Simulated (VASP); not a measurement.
# CdSe (Cc) in VASP: settings compared

CdSe is run at these levels: LDA, r2SCAN; tasks: single point.

Program: VASP 6.6.1. These are calculated values, not measurements. Logs are shortened: lines on timing, memory, paths and dates and some standing lists are left out, and cuts for length are marked.

## (1) The cell of the first run

The typed cell holds 4 atoms: a = 4.340 Å, b = 4.340 Å, c = 7.078 Å, α = 90.00°, β = 90.00°, γ = 120.00°.

## (2) Single point, LDA

Input file INCAR:

```
PREC     = Accurate       # precision mode
ENCUT    = 500            # plane-wave cutoff, eV
EDIFF    = 1E-6           # SCF threshold, eV
ISMEAR   = -1             # smearing method
SIGMA    = 0.01           # smearing width, eV
LREAL    = False          # projectors in reciprocal space
LASPH    = True           # aspherical terms in the spheres
NELM     = 120            # most SCF steps
ALGO     = Normal         # electronic algorithm
ISIF     = 2              # what is computed and relaxed
LWAVE    = False          # write WAVECAR
LCHARG   = False          # write CHGCAR
NBANDS   = 26             # bands
GGA_COMPAT= False
```

Input file KPOINTS:

```
regular mesh
0
Gamma
  7 7 4
```

Input file POSCAR:

```
CdSe
1.0
    4.3402366643      0.0000000000      0.0000000000
   -2.1701183321      3.7587552097      0.0000000000
    0.0000000000      0.0000000000      7.0778382079
Cd Se
2 2
Direct
    0.6739208957      0.3257838223      0.4986796005
    0.3257838227      0.6739208957      0.9986796006
    0.6619618997      0.3383333821      0.8771803999
    0.3383333825      0.6619618997      0.3771803998
```

Potentials or basis: VASP PAW LDA potentials, release 64 (Cd, Se).

The run is started by

```
$ cat potpaw_LDA.64/Cd/POTCAR potpaw_LDA.64/Se/POTCAR > POTCAR
$ mpirun -np 1 vasp_std > vasp.out
```

OUTCAR:

```text
PREC = Accurate
   ENCUT = 500
   EDIFF = 1E-6
   ISMEAR = -1
   LREAL = False
   LASPH = True
   NELM = 120
   ISIF = 2

 ion  position               nearest neighbor table
   1  0.674  0.326  0.499-   4 2.64   4 2.64   4 2.67   3 2.68
   2  0.326  0.674  0.999-   3 2.64   3 2.64   3 2.67   4 2.68
   3  0.662  0.338  0.877-   2 2.64   2 2.64   2 2.67   1 2.68
   4  0.338  0.662  0.377-   1 2.64   1 2.64   1 2.67   2 2.68

  LATTYP: Found a hexagonal cell.
 ALAT       =     4.3402366643
 C/A-ratio  =     1.6307493704

  Lattice vectors:

 A1 = (   4.3402366643,   0.0000000000,   0.0000000000)
 A2 = (  -2.1701183321,   3.7587552097,   0.0000000000)
 A3 = (   0.0000000000,   0.0000000000,   7.0778382079)

Analysis of symmetry for initial positions (statically):
=====================================================================
 Subroutine PRICEL returns:
 Original cell was already a primitive cell.

 Routine SETGRP: Setting up the symmetry group for a
 hexagonal supercell.

 Subroutine GETGRP returns: Found  2 space group operations
 (whereof  1 operations were pure point group operations)
 out of a pool of 24 trial point group operations.

The static configuration has the point symmetry C_1 .
 The point group associated with its full space group is C_1h.

Analysis of symmetry for dynamics (positions and initial velocities):
=====================================================================
 Subroutine PRICEL returns:
 Original cell was already a primitive cell.

 Routine SETGRP: Setting up the symmetry group for a
 hexagonal supercell.

 Subroutine GETGRP returns: Found  2 space group operations
 (whereof  1 operations were pure point group operations)
 out of a pool of 24 trial point group operations.

The dynamic configuration has the point symmetry C_1 .
 The point group associated with its full space group is C_1h.

 Subroutine INISYM returns: Found  2 space group operations
 (whereof  1 operations are pure point group operations),
 and found     1 'primitive' translations

----------------------------------------------------------------------------------------

                                     Primitive cell

  volume of cell :     115.4671

  direct lattice vectors                    reciprocal lattice vectors
     4.340236664  0.000000000  0.000000000     0.230402182  0.133022762  0.000000000
    -2.170118332  3.758755210  0.000000000     0.000000000  0.266045524  0.000000000
     0.000000000  0.000000000  7.077838208     0.000000000  0.000000000  0.141286078

  length of vectors
     4.340236664  4.340236664  7.077838208     0.266045524  0.266045524  0.141286078

[... 85 lines left out ...]
   LREAL  =      F    real-space projection
   EDIFFG = 0.1E-04   stopping-criterion for IOM
   NSW    =      0    number of steps for IOM
   IBRION =     -1    ionic relax: 0-MD 1-quasi-New 2-CG
   NFREE  =      0    steps in history (QN), initial steepest desc. (CG)
   ISIF   =      2    stress and relaxation
   ISYM   =      2    0-nonsym 1-usesym 2-fastsym
   POTIM  = 0.5000    time-step for ionic-motion
   TEBEG  =    0.0;   TEEND  =   0.0 temperature during run
   PSTRESS=    0.0 pullay stress
   NELECT =      36.0000    total number of electrons
   NUPDOWN=      -1.0000    fix difference up-down
   EMIN   =  10.00;   EMAX   =-10.00  energy-range for DOS
   EFERMI =   0.00;   METHOD = LEGACY
   ISMEAR =    -1;   SIGMA  =   0.01  broadening in eV -4-tet -1-fermi 0-gaus
   EFERMI_NEDOS =   21; number of points for ismear=-14 and -15
   IALGO  =     38    algorithm
   IMIX   =      4    mixing-type and parameters
     AMIX     =   0.40;   BMIX     =  1.00
     AMIX_MAG =   1.60;   BMIX_MAG =  1.00
  volume/ion in A,a.u.               =      28.87       194.80
  Fermi-wavevector in a.u.,A,eV,Ry     =   1.110085  2.097757 16.766311  1.232289
  Thomas-Fermi vector in A             =   2.246633
   LORBIT       =      0    0 simple, 1 ext, 2 COOP (PROOUT), +10 PAW based schemes
   GGA     = CA    functional components
   LHFCALC =     F    Hartree Fock is set to
   AEXX    =    0.0000 exact exchange contribution
   IVDW    =     0    specifies the selected vdW correction
   LEPSILON=     F    determine dielectric tensor
   LRPA    =     F    only Hartree local field effects (RPA)
 non-spin polarized calculation
  energy-cutoff  :      500.00
  volume of cell :      115.47
 maximum number of plane-waves:      2958
   NGX = 15   NGY = 15   NGZ = 25

 number of electron      36.0000012 magnetization

 Free energy of the ion-electron system (eV)
  ---------------------------------------------------
  ext. energy  EPLUGINS =         0.00000000
  ---------------------------------------------------
  free energy    TOTEN  =       -13.45834279 eV

  energy without entropy =      -13.45834279  energy(sigma->0) =      -13.45834279

 E-fermi :   0.7950     XC(G=0):  -9.1707

 val. band max:        0.6167264133   @ k =   0.0000   0.0000   0.0000
 cond. band min:       0.9765580325   @ k =   0.0000   0.0000   0.0000
 fundamental gap:      0.3598316192
 Fermi energy:         0.7950487365

 k-point     1 :       0.0000    0.0000    0.0000
  band No.  band energies     occupation
      1     -11.9018      2.00000
      2     -11.5422      2.00000
      3      -7.2648      2.00000
      4      -7.2403      2.00000
      5      -7.2402      2.00000
      6      -7.1942      2.00000
[... 685 lines left out ...]
     25       8.3492      0.00000
     26       9.5667      0.00000

 [... further k-points ...]

------------------------ aborting loop because EDIFF is reached ----------------------------------------

  FORCE on cell =-STRESS in cart. coord.  units (eV):
  Direction    XX          YY          ZZ          XY          YZ          ZX
  --------------------------------------------------------------------------------------
  -------------------------------------------------------------------------------------
  Total       -1.9183814     -1.8444161     -2.1716053      0.0640558      0.0072479      0.0041846
  in kB      -26.6187374    -25.5924231    -30.1323766      0.8888143      0.1005696      0.0580639
  external PRESSURE =     -27.4478457 kB  Pullay stress =       0.0000000 kB

 VOLUME and BASIS-vectors are now :
 -----------------------------------------------------------------------------
  energy-cutoff  :      500.00
  volume of cell :      115.47
      direct lattice vectors                 reciprocal lattice vectors
     4.340236664  0.000000000  0.000000000     0.230402182  0.133022762  0.000000000
    -2.170118332  3.758755210  0.000000000     0.000000000  0.266045524  0.000000000
     0.000000000  0.000000000  7.077838208     0.000000000  0.000000000  0.141286078

 POSITION                                       TOTAL-FORCE (eV/Angst)
 -----------------------------------------------------------------------------------
      2.21799      1.22454      3.52957        -0.068639      0.046786      0.078771
     -0.04851      2.53310      7.06849         0.074837     -0.036051      0.078771
      2.13885      1.27171      6.20854        -0.035237      0.013187     -0.078771
      0.03191      2.48815      2.66962         0.029039     -0.023922     -0.078771
 -----------------------------------------------------------------------------------
    total drift:                                0.000023      0.000042      0.001033

  FREE ENERGIE OF THE ION-ELECTRON SYSTEM (eV)
  ---------------------------------------------------
  free  energy   TOTEN  =       -13.4583427866 eV

  energy  without entropy=      -13.4583427866  energy(sigma->0) =      -13.45834279
```

stdout:

```text
POSCAR found type information on POSCAR CdSe
 POSCAR found :  2 types and       4 ions
 scaLAPACK will be used
 LDA part: xc-table for (Slater(with rela. corr.)+CA(PZ))
 , standard interpolation
 POSCAR, INCAR and KPOINTS ok, starting setup
 FFT: planning ... GRIDC
 FFT: planning ... GRID_SOFT
 FFT: planning ... GRID
 WAVECAR not read
 entering main loop
```

Wall time 1.9 min (1 thread of Intel Xeon 8259CL, shared host); peak memory 0.28 GiB.

Results:

- Free energy: -13.4583 eV
- Pressure: -2.7 GPa
- Largest force: 0.114 eV/Å
- Band gap on the k mesh: 0.36 eV

Forces in eV/Å, atoms in the order of the input:
```
Cd  -0.069  0.047  0.079
Cd   0.075 -0.036  0.079
Se  -0.035  0.013 -0.079
Se   0.029 -0.024 -0.079
```

Caveat: semilocal functionals underestimate gaps, and a narrow one can read as zero.

## (3) Single point, r2SCAN

POSCAR is that of step 2.

Input file INCAR.step1:

```
SYSTEM = CdSe
ALGO = Normal
EDIFF = 1E-5
ENCUT = 550
GGA = PE
GGA_COMPAT = .FALSE.
ISMEAR = -1
LASPH = .TRUE.
LCHARG = .FALSE.
LREAL = .FALSE.
LWAVE = .TRUE.
NBANDS = 26
NELM = 120
PREC = Accurate
SIGMA = 0.01
```

Input file INCAR.step2:

```
SYSTEM = CdSe
ALGO = Normal
EDIFF = 1E-6
ENCUT = 550
GGA_COMPAT = .FALSE.
ISIF = 2
ISMEAR = -1
ISTART = 1
LASPH = .TRUE.
LCHARG = .FALSE.
LMIXTAU = .TRUE.
LREAL = .FALSE.
LWAVE = .FALSE.
METAGGA = R2SCAN
NBANDS = 26
NELM = 120
PREC = Accurate
SIGMA = 0.01
```

Input file KPOINTS:

```
k-points
0
G
  7 7 4
  0 0 0
```

Potentials or basis: VASP PAW PBE potentials, release 64 (Cd, Se).

The run is started by

```
$ cat potpaw_PBE.64/Cd/POTCAR potpaw_PBE.64/Se/POTCAR > POTCAR
$ cp INCAR.step1 INCAR
$ mpirun -np 1 vasp_std > vasp.out
$ cp INCAR.step2 INCAR
$ mpirun -np 1 vasp_std > vasp.out
```

OUTCAR:

```text
SYSTEM = CdSe
   EDIFF = 1E-6
   ENCUT = 550
   ISIF = 2
   ISMEAR = -1
   ISTART = 1
   LASPH = .TRUE.
   LREAL = .FALSE.
   METAGGA = R2SCAN
   NELM = 120
   PREC = Accurate

 ion  position               nearest neighbor table
   1  0.674  0.326  0.499-   4 2.64   4 2.64   4 2.67   3 2.68
   2  0.326  0.674  0.999-   3 2.64   3 2.64   3 2.67   4 2.68
   3  0.662  0.338  0.877-   2 2.64   2 2.64   2 2.67   1 2.68
   4  0.338  0.662  0.377-   1 2.64   1 2.64   1 2.67   2 2.68

  LATTYP: Found a hexagonal cell.
 ALAT       =     4.3402366643
 C/A-ratio  =     1.6307493704

  Lattice vectors:

 A1 = (   4.3402366643,   0.0000000000,   0.0000000000)
 A2 = (  -2.1701183321,   3.7587552097,   0.0000000000)
 A3 = (   0.0000000000,   0.0000000000,   7.0778382079)

Analysis of symmetry for initial positions (statically):
=====================================================================
 Subroutine PRICEL returns:
 Original cell was already a primitive cell.

 Routine SETGRP: Setting up the symmetry group for a
 hexagonal supercell.

 Subroutine GETGRP returns: Found  2 space group operations
 (whereof  1 operations were pure point group operations)
 out of a pool of 24 trial point group operations.

The static configuration has the point symmetry C_1 .
 The point group associated with its full space group is C_1h.

Analysis of symmetry for dynamics (positions and initial velocities):
=====================================================================
 Subroutine PRICEL returns:
 Original cell was already a primitive cell.

 Routine SETGRP: Setting up the symmetry group for a
 hexagonal supercell.

 Subroutine GETGRP returns: Found  2 space group operations
 (whereof  1 operations were pure point group operations)
 out of a pool of 24 trial point group operations.

The dynamic configuration has the point symmetry C_1 .
 The point group associated with its full space group is C_1h.

 Subroutine INISYM returns: Found  2 space group operations
 (whereof  1 operations are pure point group operations),
 and found     1 'primitive' translations

----------------------------------------------------------------------------------------

                                     Primitive cell

  volume of cell :     115.4671

  direct lattice vectors                    reciprocal lattice vectors
     4.340236664  0.000000000  0.000000000     0.230402182  0.133022762  0.000000000
    -2.170118332  3.758755210  0.000000000     0.000000000  0.266045524  0.000000000
     0.000000000  0.000000000  7.077838208     0.000000000  0.000000000  0.141286078

  length of vectors
     4.340236664  4.340236664  7.077838208     0.266045524  0.266045524  0.141286078

  position of ions in fractional coordinates (direct lattice)
     0.673920896  0.325783822  0.498679600
     0.325783823  0.673920896  0.998679601
     0.661961900  0.338333382  0.877180400
     0.338333382  0.661961900  0.377180400

  ion indices of the primitive-cell ions
   primitive index   ion index
                 1           1
                 2           2
                 3           3
                 4           4

----------------------------------------------------------------------------------------

 KPOINTS: k-points

Automatic generation of k-mesh.
 Grid dimensions read from file:
 generate k-points for:    7    7    4

 Generating k-lattice:

  Cartesian coordinates                     Fractional coordinates (reciprocal lattice)
     0.032914597  0.019003252  0.000000000     0.142857143  0.000000000  0.000000000
     0.000000000  0.038006503  0.000000000     0.000000000  0.142857143  0.000000000
     0.000000000  0.000000000  0.035321519     0.000000000  0.000000000  0.250000000

  Length of vectors
     0.038006503  0.038006503  0.035321519

  Shift w.r.t. Gamma in fractional coordinates (k-lattice)
     0.000000000  0.000000000  0.000000000

 Subroutine IBZKPT returns following result:
 ===========================================

 Found     60 irreducible k-points:

 Following reciprocal coordinates:
            Coordinates               Weight
  0.000000  0.000000  0.000000      1.000000
  0.142857  0.000000  0.000000      4.000000
 -0.142857  0.142857  0.000000      2.000000
  0.285714  0.000000  0.000000      4.000000
 -0.285714  0.285714  0.000000      2.000000
  0.428571  0.000000  0.000000      4.000000
[... 16 lines left out ...]
 -0.285714 -0.000000  0.250000      4.000000
  0.428571  0.000000  0.250000      4.000000
 [... further k-points ...]
   k-points           NKPTS =     60   k-points in BZ     NKDIM =     60   number of bands    NBANDS=     26
   number of dos      NEDOS =    301   number of ions     NIONS =      4
   total plane-waves  NPLWV =  69984
   dimension x,y,z NGX =    36 NGY =   36 NGZ =   54
   dimension x,y,z NGXF=    72 NGYF=   72 NGZF=  108
   ions per type =               2   2
   NGX,Y,Z   is equivalent  to a cutoff of  13.79, 13.79, 12.68 a.u.
   NGXF,Y,Z  is equivalent  to a cutoff of  27.58, 27.58, 25.37 a.u.
 SYSTEM =  CdSe
   PREC   = accura    normal or accurate (medium, high low for compatibility)
   ISTART =      1    job   : 0-new  1-cont  2-samecut
   ICHARG =      0    charge: 1-file 2-atom 10-const
   ISPIN  =      1    spin polarized calculation?
   LNONCOLLINEAR =      F non collinear calculations
   LSORBIT =      F    spin-orbit coupling
   LASPH  =      T    aspherical Exc in radial PAW
   ENCUT  =  550.0 eV  40.42 Ry    6.36 a.u.   8.30  8.30 13.53*2*pi/ulx,y,z
   NELM   =    120;   NELMIN=  2; NELMDL=  0     # of ELM steps
   EDIFF  = 0.1E-05   stopping-criterion for ELM
   LREAL  =      F    real-space projection
   EDIFFG = 0.1E-04   stopping-criterion for IOM
   NSW    =      0    number of steps for IOM
   IBRION =     -1    ionic relax: 0-MD 1-quasi-New 2-CG
   NFREE  =      0    steps in history (QN), initial steepest desc. (CG)
   ISIF   =      2    stress and relaxation
   ISYM   =      2    0-nonsym 1-usesym 2-fastsym
   POTIM  = 0.5000    time-step for ionic-motion
   TEBEG  =    0.0;   TEEND  =   0.0 temperature during run
   PSTRESS=    0.0 pullay stress
   NELECT =      36.0000    total number of electrons
   NUPDOWN=      -1.0000    fix difference up-down
   EMIN   =  10.00;   EMAX   =-10.00  energy-range for DOS
   EFERMI =   0.00;   METHOD = LEGACY
   ISMEAR =    -1;   SIGMA  =   0.01  broadening in eV -4-tet -1-fermi 0-gaus
   EFERMI_NEDOS =   21; number of points for ismear=-14 and -15
   IALGO  =     38    algorithm
   IMIX   =      4    mixing-type and parameters
     AMIX     =   0.40;   BMIX     =  1.00
     AMIX_MAG =   1.60;   BMIX_MAG =  1.00
  volume/ion in A,a.u.               =      28.87       194.80
  Fermi-wavevector in a.u.,A,eV,Ry     =   1.110085  2.097757 16.766311  1.232289
  Thomas-Fermi vector in A             =   2.246633
   LORBIT       =      0    0 simple, 1 ext, 2 COOP (PROOUT), +10 PAW based schemes
   METAGGA = R2SCAN    functional components
   LHFCALC =     F    Hartree Fock is set to
   AEXX    =    0.0000 exact exchange contribution
   IVDW    =     0    specifies the selected vdW correction
   LEPSILON=     F    determine dielectric tensor
   LRPA    =     F    only Hartree local field effects (RPA)
 non-spin polarized calculation
  energy-cutoff  :      550.00
  volume of cell :      115.47
 maximum number of plane-waves:      3404
 NGX is ok and might be reduce to    36

 number of electron      36.0000004 magnetization

 Free energy of the ion-electron system (eV)
  ---------------------------------------------------
  ext. energy  EPLUGINS =         0.00000000
  ---------------------------------------------------
  free energy    TOTEN  =       -71.82769274 eV

  energy without entropy =      -71.82769274  energy(sigma->0) =      -71.82769274

 E-fermi :   0.6555     XC(G=0):  -9.2968

 val. band max:        0.4519315673   @ k =   0.0000   0.0000   0.0000
 cond. band min:       1.5399603058   @ k =   0.0000   0.0000   0.0000
 fundamental gap:      1.0880287385
 Fermi energy:         0.6554635417

 k-point     1 :       0.0000    0.0000    0.0000
  band No.  band energies     occupation
      1     -12.4350      2.00000
      2     -12.0751      2.00000
      3      -7.6453      2.00000
      4      -7.6215      2.00000
      5      -7.6212      2.00000
      6      -7.5696      2.00000
[... 685 lines left out ...]
     25       8.8978      0.00000
     26      10.2025      0.00000

 [... further k-points ...]

------------------------ aborting loop because EDIFF is reached ----------------------------------------

  FORCE on cell =-STRESS in cart. coord.  units (eV):
  Direction    XX          YY          ZZ          XY          YZ          ZX
  --------------------------------------------------------------------------------------
  -------------------------------------------------------------------------------------
  Total        0.2412791      0.3477793     -0.1030596      0.0922319      0.0087923      0.0050762
  in kB        3.3478974      4.8256550     -1.4300165      1.2797756      0.1219987      0.0704361
  external PRESSURE =       2.2478453 kB  Pullay stress =       0.0000000 kB

 VOLUME and BASIS-vectors are now :
 -----------------------------------------------------------------------------
  energy-cutoff  :      550.00
  volume of cell :      115.47
      direct lattice vectors                 reciprocal lattice vectors
     4.340236664  0.000000000  0.000000000     0.230402182  0.133022762  0.000000000
    -2.170118332  3.758755210  0.000000000     0.000000000  0.266045524  0.000000000
     0.000000000  0.000000000  7.077838208     0.000000000  0.000000000  0.141286078

 POSITION                                       TOTAL-FORCE (eV/Angst)
 -----------------------------------------------------------------------------------
      2.21799      1.22454      3.52957        -0.069049      0.047476      0.086402
     -0.04851      2.53310      7.06849         0.075640     -0.036060      0.086402
      2.13885      1.27171      6.20854        -0.046737      0.019373     -0.086402
      0.03191      2.48815      2.66962         0.040146     -0.030789     -0.086402
 -----------------------------------------------------------------------------------
    total drift:                               -0.000013     -0.000021     -0.001864

  FREE ENERGIE OF THE ION-ELECTRON SYSTEM (eV)
  ---------------------------------------------------
  free  energy   TOTEN  =       -71.8276927412 eV

  energy  without entropy=      -71.8276927412  energy(sigma->0) =      -71.82769274
```

Wall time 9.7 min (1 thread of Intel Xeon 8259CL, shared host); peak memory 0.39 GiB.

Results:

```
Free energy            : -71.8277 eV
Pressure               : 0.2 GPa
Largest force          : 0.120 eV/Å
Band gap on the k mesh : 1.09 eV
```

Forces on the atoms (eV/Å):
```
Cd  -0.069  0.047  0.086
Cd   0.076 -0.036  0.086
Se  -0.047  0.019 -0.086
Se   0.040 -0.031 -0.086
```

Stress tensor (GPa, compression positive):
```
 0.33  0.13  0.01
 0.13  0.48  0.01
 0.01  0.01 -0.14
```

Caveat: the PAW data sets were made with another functional, which shifts forces and pressure a little.
